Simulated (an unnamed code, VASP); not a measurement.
**K2NaBCl6 in VASP and in the unnamed code**

```
K Na B Cl
1.0
     5.59451    0.00160    0.00067
     0.08726    5.59453    0.00048
     0.84465    0.82269    8.95718
K Na B Cl
2 1 1 6
Cartesian
  3.4970 3.2582 2.5875
  3.2090 3.0039 6.4212
  0.6457 5.8935 4.4766
  1.3583 5.9604 8.9502
  2.3450 5.4154 0.0263
  3.4311 5.8701 4.6195
  1.0069 4.1421 8.9178
  0.6404 3.1099 4.3328
  5.2562 0.2867 1.5325
  6.1574 1.1581 7.4057
```

Change from the starting cell: the structure that the rattled cell fell into.

Alike in both runs: functional PBE; k mesh 4 × 4 × 4; occupations gaussian, width 0.02 eV; no spin polarisation.

The unnamed code relaxed the structure, and its values are those at the end. VASP's run is a single point on that final structure, the one shown.

|  | VASP | unnamed code |
| --- | --- | --- |
| version | VASP 6.6.1 | unnamed code |
| potentials or method | VASP PAW PBE potentials, release 64 (K_sv, Na_pv, B, Cl) | scalar-relativistic, plane waves, PAW |
| plane-wave cutoff (eV) | 520 | 420 |
| valence electrons in the cell | 70 | 72 |

|  | VASP | unnamed code | unnamed code less VASP |
| --- | --- | --- | --- |
| gap on the k mesh at the Fermi level (eV) | 4.85 | 4.85 | -0.001 |
| least direct gap on the mesh (eV) | 4.93 | 4.93 | -0.001 |
| pressure (GPa) | -0.1 | 0.0 | +0.10 |
| rms of the force components (eV/Å) | 0.017 | 0.003 | -0.0133 |

The functional is the same, so the differences come from potentials, cutoffs and numerics. VASP's potentials hold 70 valence electrons a cell and the unnamed code's 72, so a difference there can come from the potentials and not from the codes.

How long it took:

|  | VASP | unnamed code |
| --- | --- | --- |
| wall time | not given | 158 s |
| run on | 1 core | 1 thread |
| processor | AMD EPYC 7R13 (Zen 3) | Arm Neoverse V1 |
| launch command | `mpirun -np 1 vasp_std > vasp.out` | `dft run input.yaml --threads 1 --pin off --max-ram 2560MiB --backend cpu --events-out ev --progress --plain --runs-dir out` |

Each run was timed once on a host shared with other jobs, which can slow it. The unnamed code's time covers its whole relaxation, of 3 steps. The unnamed code was a development build.
